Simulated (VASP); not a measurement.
A run of VASP 6.6.1 is set up as follows.

Contents of INCAR:

```
SYSTEM = ZnO
  ALGO = Normal
  EDIFF = 1E-7
  ENCUT = 520
  ISIF = 2
  ISMEAR = 0
  LASPH = .True.
  LCHARG = .False.
  LREAL = .False.
  LWAVE = .False.
  NELM = 100
  PREC = Accurate
  SIGMA = 0.02
```

KPOINTS

```
k-points
0
Gamma
  8 8 5
```

POSCAR

```
ZnO
1.0
    3.2493080000      0.0000000000      0.0000000000
   -1.6246540000      2.8139832727      0.0000000000
    0.0000000000      0.0000000000      5.2057090000
Zn O
2 2
Direct
    0.6649010000      0.3325990000      0.0005780000
    0.3264960000      0.6638080000      0.5027940000
    0.3278260000      0.6650260000      0.8820290000
    0.6623960000      0.3266760000      0.3767380000
```

Potentials or basis: VASP PAW PBE potentials, release 64 (Zn, O).

Run with:

```console
$ cat potpaw_PBE.64/Zn/POTCAR potpaw_PBE.64/O/POTCAR > POTCAR
$ mpirun -np 1 vasp_std > vasp.out
```

(1) Estimate the largest force.

(2) Estimate the pressure.

## Answers

(1) 0.367 eV/Å.

(2) 6.0 GPa.

Caveat: the cell differs from its parent crystal (atoms moved at random); the cell stands under pressure.

Cost: the PBE single point behind this (4 atoms in its input) needed 1.7 min on one MPI rank of AMD EPYC 9R45 (Zen 5). The host was shared with other jobs, which can slow a run.
